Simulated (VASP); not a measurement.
A run of VASP 6.6.1 is set up as follows.

INCAR

```
SYSTEM = ZnO
ALGO = Normal ; EDIFF = 1E-7
EDIFFG = -0.003 ; ENCUT = 520
GGA_COMPAT = .FALSE. ; IBRION = 2
ISIF = 2 ; ISMEAR = 0
LASPH = .TRUE. ; LCHARG = .FALSE.
LREAL = .FALSE. ; LWAVE = .FALSE.
NELM = 120 ; NELMIN = 4
NSW = 80 ; PREC = Accurate
SIGMA = 0.05
```

The input KPOINTS:

```
k-points
0
G
  8 8 5
  0 0 0
```

POSCAR

```
ZnO
1.0
    3.2695000000      0.0000000000      0.0000000000
   -1.6347500000      2.8314700600      0.0000000000
    0.0000000000      0.0000000000      5.2070000000
Zn O
2 2
Direct
    0.3333333333      0.6666666667      0.0000000000
    0.6666666667      0.3333333333      0.5000000000
    0.3333333333      0.6666666667      0.3820000000
    0.6666666667      0.3333333333      0.8820000000
```

Potentials or basis: VASP PAW LDA potentials, release 64 (Zn, O).

Run with:

```console
$ cat potpaw_LDA.64/Zn/POTCAR potpaw_LDA.64/O/POTCAR > POTCAR
$ mpirun -np 1 vasp_std > vasp.out
```

(1) Predict the band gap on the k mesh.

## Answers

(1) 0.73 eV.

Caveat: semilocal functionals underestimate gaps, and a narrow one can read as zero.

The LDA relaxation behind this (4 atoms in its input) needed 48 s of wall time on one MPI rank of Intel Xeon 8481C. The host was shared, so the time is rough.
